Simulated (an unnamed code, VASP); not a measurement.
ZnO: VASP beside the unnamed code

```xyz
8
Lattice="-1.6396 2.8398 0.0000 0.0000 0.0000 5.2940 4.9187 2.8398 0.0000" Properties=species:S:1:pos:R:3 pbc="T T T"
Zn    0.0000    1.8932    5.2860
Zn    3.2791    1.8932    5.2860
Zn    1.6396    0.9466    2.6390
Zn    3.2791    3.7864    2.6390
O     0.0000    1.8932    1.9986
O     3.2791    1.8932    1.9986
O     1.6396    0.9466    4.6456
O     3.2791    3.7864    4.6456
```

Alike in both runs: task single point; functional PBE; k mesh 9 × 6 × 6; occupations fermi-dirac, width 0.02 eV; no spin polarisation.

|  | VASP | unnamed code |
| --- | --- | --- |
| version | VASP 6.6.1 | unnamed code |
| potentials or method | VASP PAW PBE potentials, release 64 (Zn, O), cutoff 520 eV | all-electron LAPW, scalar-relativistic |

VASP gave:

| Property | Result |
| --- | --- |
| gap on the k mesh at the Fermi level (eV) | 0.73 |
| pressure (GPa) | 0.9 |

Estimate the unnamed code's values.

gap on the k mesh at the Fermi level (eV): 0.76; pressure (GPa): -0.1.

The unnamed code ran all-electron here, and VASP with PAW potentials.

Run times:

|  | VASP | unnamed code |
| --- | --- | --- |
| wall time | not given | 228 s |
| run on | 1 core | 3 threads |
| processor | virtual AMD Turin | Arm Neoverse V1 |
| launch command | `mpirun -np 1 vasp_std > vasp.out` | `dft run input.yaml --threads 3 --pin off --max-ram 8192MiB --backend cpu --events-out ev --progress --plain --runs-dir out` |

Each run was timed once on a shared host, so it is rough. A run may also have computed things that aren't shown. The unnamed code was a development build.
